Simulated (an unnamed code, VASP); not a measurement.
## Sr4Ti3CuO12 in VASP and in the unnamed code

```xyz
20
Lattice="3.9034 3.9034 0.0000 -3.9034 3.9034 0.0000 0.0000 0.0000 7.8067" Properties=species:S:1:pos:R:3 pbc="T T T"
Sr    1.9524    1.9553    1.8973
Sr    1.9523    1.9562    5.8999
Sr   -1.9515    1.9550    1.8972
Sr   -1.9511    1.9551    5.8999
Cu    0.0003    0.0032    7.8045
Ti    0.0006    0.0041    3.9012
Ti   -0.0002    3.9068    7.7998
Ti    0.0008    3.9070    3.8964
O    -3.8889    3.8954    2.0106
O     3.8886    3.9179    5.7929
O    -0.0112    3.9161    1.9512
O     0.0128    3.8960    5.8533
O    -1.9407    3.8926    7.7925
O    -1.9402    3.9138    3.9157
O     1.9411    3.9211    0.0125
O     1.9410    3.9005    3.8895
O     0.0135    1.9661    0.0104
O    -0.0063    1.9664    3.8924
O    -0.0152    5.8472    7.7949
O     0.0075    5.8471    3.9131
```

Alike in both runs: task single point; functional PBEsol; k mesh 3 × 3 × 2; occupations gaussian, width 0.05 eV; no spin polarisation.

```csv
,VASP,unnamed code
version,VASP 6.6.1,unnamed code
potentials or method,"VASP PAW PBE potentials, release 64 (Sr_sv, Cu, Ti_sv, O)","scalar-relativistic, plane waves, PAW"
plane-wave cutoff (eV),520,420
valence electrons in the cell,159,167
```

|  | VASP | unnamed code | unnamed code less VASP |
| --- | --- | --- | --- |
| gap on the k mesh at the Fermi level (eV) | none | none | - |
| pressure (GPa) | -2.2 | -3.0 | -0.78 |
| traceless stress, the component that is largest in VASP (GPa) | 1.20 | 1.25 | +0.057 |
| rms of the force components (eV/Å) | 0.099 | 0.106 | +0.0066 |

VASP's potentials were made for PBE, not for PBEsol. Atom by atom the forces differ by 0.014 eV/Å (rms over components). A gap of «none» marks a metal or a gap that the smearing closes. The functional is the same, so the differences come from potentials, cutoffs and numerics. VASP's potentials hold 159 valence electrons a cell and the unnamed code's 167, so a difference there can come from the potentials and not from the codes.

The k mesh is coarse, so the values compare programs but aren't converged.

Time and hardware:

|  | VASP | unnamed code |
| --- | --- | --- |
| wall time | not given | 7 s |
| run on | 1 core | 8 threads |
| processor | AMD EPYC 7571 | Intel Xeon at 2.7 GHz |
| launch command | `mpirun -np 1 vasp_std > vasp.out` | `dft run input.yaml --threads 8 --pin off --max-ram 14336MiB --backend cpu --events-out ev --progress --plain --runs-dir out` |

Each time is that of a single run on a shared host, so it is rough. A time includes anything else that the run computed. The unnamed code was a development build. These times show the scale of the cost.
